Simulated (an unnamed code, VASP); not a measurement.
# Cu in VASP and in the unnamed code

File INCAR:

```
SYSTEM = Cu
  PREC = Accurate
  ENCUT = 520
  EDIFF = 1E-6
  ISMEAR = 0
  SIGMA = 0.15
  LREAL = .False.
  LASPH = .True.
  NELM = 60
  ALGO = Fast
  ISIF = 2
  LWAVE = .False.
  LCHARG = .True.
  GGA = PS
  LELF = .True.
  LVHAR = .True.
  NBANDS = 18
```

File KPOINTS:

```
Automatic mesh
0
Gamma
  26 26 24
  0 0 0
```

File POSCAR:

```
Cu
1.0
    1.2147975457     -3.9598457492      0.0000000000
    1.2147975457      3.9598457492      0.0000000000
    0.0000000000      0.0000000000      2.5602439965
Cu
2
Direct
    0.1338530444      0.8661469556      0.2500000000
    0.8661469556      0.1338530444      0.7500000000
```

Input for the unnamed code:

```yaml
crystal:
  lattice:
    - [1.2147975457, -3.9598457492, 0.0]
    - [1.2147975457, 3.9598457492, 0.0]
    - [0.0, 0.0, 2.5602439965]
  atoms:
    - { symbol: Cu, position: [0.1338530444, 0.8661469556, 0.25] }
    - { symbol: Cu, position: [0.8661469556, 0.1338530444, 0.75] }
basis:
  ecutwfc: 420
kpoints:
  mp_grid: { grid: [26, 26, 24] }
hamiltonian:
  xc: pbesol
scf:
  occupations: { method: gaussian, width: 0.15 }
output:
  forces: true
  stress: true
  eigenvalues: true
```

Change from the starting cell: strain +0.0375 x Voigt [0, 0, 1, 0, 0, 0], atoms carried along.

Alike in both runs: task single point; functional PBEsol; k mesh 26 × 26 × 24; occupations gaussian, width 0.15 eV; no spin polarisation.

```csv
,VASP,unnamed code
version,VASP 6.6.1,unnamed code
potentials or method,"VASP PAW PBE potentials, release 64 (Cu)","scalar-relativistic, plane waves, PAW"
plane-wave cutoff (eV),520,420
valence electrons in the cell,22,38
```

The unnamed code gave:

| Quantity | Value |
| --- | --- |
| gap on the k mesh at the Fermi level (eV) | none |
| pressure (GPa) | -5.0 |
| traceless stress, the component that is largest in VASP (GPa) | -3.75 |
| rms of the force components (eV/Å) | 0.020 |

Problem. Which values does VASP return?

Solution. gap on the k mesh at the Fermi level (eV): none; pressure (GPa): -4.1; traceless stress, the component that is largest in VASP (GPa): -3.69; rms of the force components (eV/Å): 0.017.

VASP's potentials were made for PBE, not for PBEsol. Atom by atom the forces differ by 0.003 eV/Å (rms over components). A gap of «none» marks a metal or a gap that the smearing closes. VASP's potentials hold 22 valence electrons a cell and the unnamed code's 38, so a difference there can come from the potentials and not from the codes.

Time and hardware:

|  | VASP | unnamed code |
| --- | --- | --- |
| wall time | not given | 34 s |
| run on | 1 core | 1 thread |
| processor | Intel Xeon 8259CL | Intel Xeon 6975P-C (Granite Rapids) |
| launch command | `mpirun -np 1 vasp_std > vasp.out` | `dft run input.yaml --threads 1 --pin off --max-ram 2560MiB --backend cpu --events-out ev --progress --plain --runs-dir out` |

Each time is that of a single run on a host shared with other jobs, which can slow it. A time includes anything else that the run computed. The unnamed code was a development build. These times show the scale of the cost.
